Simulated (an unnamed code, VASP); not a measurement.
# SnO: VASP beside the unnamed code

```
Sn O
1.0
     3.82017    0.00000    0.00000
     0.00000    3.82017    0.00000
     0.00000    0.00000   22.22607
Sn O
4 4
Cartesian
  1.9101 0.0000 4.5000
  0.0000 1.9101 6.8630
  0.0000 2.8651 10.6630
  1.9101 0.9550 13.0261
  0.0000 0.0000 5.6815
  1.9101 1.9101 5.6815
  1.9101 2.8651 11.8446
  0.0000 0.9550 11.8446
```

Alike in both runs: task single point; functional PBE; dispersion D3(BJ); k mesh 7 × 7 × 1; occupations gaussian, width 0.05 eV; no spin polarisation.

|  | VASP | unnamed code |
| --- | --- | --- |
| version | VASP 6.6.1 | unnamed code |
| potentials or method | VASP PAW PBE potentials, release 64 (Sn_d, O) | scalar-relativistic, plane waves, PAW |
| plane-wave cutoff (eV) | 520 | 420 |
| valence electrons in the cell | 80 | 80 |

The unnamed code gave:

* gap on the k mesh at the Fermi level (eV): 2.08
* least direct gap on the mesh (eV): 2.29
* rms of the force components (eV/Å): 0.055

Q: What did VASP give for the same quantities?

A: gap on the k mesh at the Fermi level (eV): 2.07; least direct gap on the mesh (eV): 2.28; rms of the force components (eV/Å): 0.042.

How long it took:

|  | VASP | unnamed code |
| --- | --- | --- |
| wall time | not given | 57 s |
| run on | 1 core | 1 thread |
| processor | virtual AMD Turin | Arm Neoverse N1 |
| launch command | `mpirun -np 1 vasp_std > vasp.out` | `dft run input.yaml --threads 1 --pin off --max-ram 3072MiB --backend cpu --events-out ev --progress --plain --runs-dir out` |

Each time is that of a single run on a host shared with other jobs, which can slow it. A run may also have computed things that aren't shown. The unnamed code was a development build.
